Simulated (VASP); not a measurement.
Wanted: the native input for a VASP 6.6.1 run.

| Property | Result |
| --- | --- |
| Task | single point |
| Functional | PBE |
| Potentials or basis | VASP PAW PBE potentials, release 64 (Li_sv, Be) |
| Cutoff | 750 eV |
| k mesh | 4 × 4 × 4 |
| Occupations | gaussian, width 0.2 eV |
| Spin | no spin polarisation |
| Dipole correction | no |
| Further INCAR settings | ALGO = Normal; EDIFF = 1e-06; NBANDS = 22 |

The structure of LiBe4 lies in POSCAR:

```
LiBe4
1.0
    3.2716594543      1.8888934666      2.7778194689
   -3.2716594543      1.8888934666      2.7778194689
    0.0000000000     -3.7777869332      2.7778194689
Li Be
2 8
Direct
    0.5000000000      0.5000000000      0.5000000000
    0.0000000000      0.0000000000      0.0000000000
    0.3392923896      0.6607076104      0.0000000000
    0.0000000000      0.3392923896      0.6607076104
    0.6607076104      0.0000000000      0.3392923896
    0.6607076104      0.3392923896      0.0000000000
    0.0000000000      0.6607076104      0.3392923896
    0.3392923896      0.0000000000      0.6607076104
    0.7472362751      0.7472362751      0.7472362751
    0.2527637249      0.2527637249      0.2527637249
```

The cell was generated, and may not be a known phase.

One way to write it, as run:

INCAR

```
SYSTEM = LiBe4
ALGO = Normal ; EDIFF = 1E-6
ENCUT = 750 ; GGA = PE
GGA_COMPAT = .FALSE. ; ISIF = 2
ISMEAR = 0 ; LASPH = .TRUE.
LCHARG = .TRUE. ; LELF = .TRUE.
LREAL = .FALSE. ; LVHAR = .TRUE.
LWAVE = .FALSE. ; NBANDS = 22
NELM = 120 ; PREC = Accurate
SIGMA = 0.2
```

KPOINTS

```
k-points
0
G
  4 4 4
  0 0 0
```

Potentials or basis: VASP PAW PBE potentials, release 64 (Li_sv, Be).

Command:

```sh
$ cat potpaw_PBE.64/Li_sv/POTCAR potpaw_PBE.64/Be/POTCAR > POTCAR
$ mpirun -np 1 vasp_std > vasp.out
```

Results of the run:

```yaml
Pressure: 0.1 GPa
Largest_force: 0.006 eV/Å
Band_gap_on_the_k_mesh: zero (bands 11 and 12 overlap by 3.83 eV)
```

Run time: 47 s on 1 thread of Intel Xeon 8481C, with other jobs on the host, peak memory 0.27 GiB.
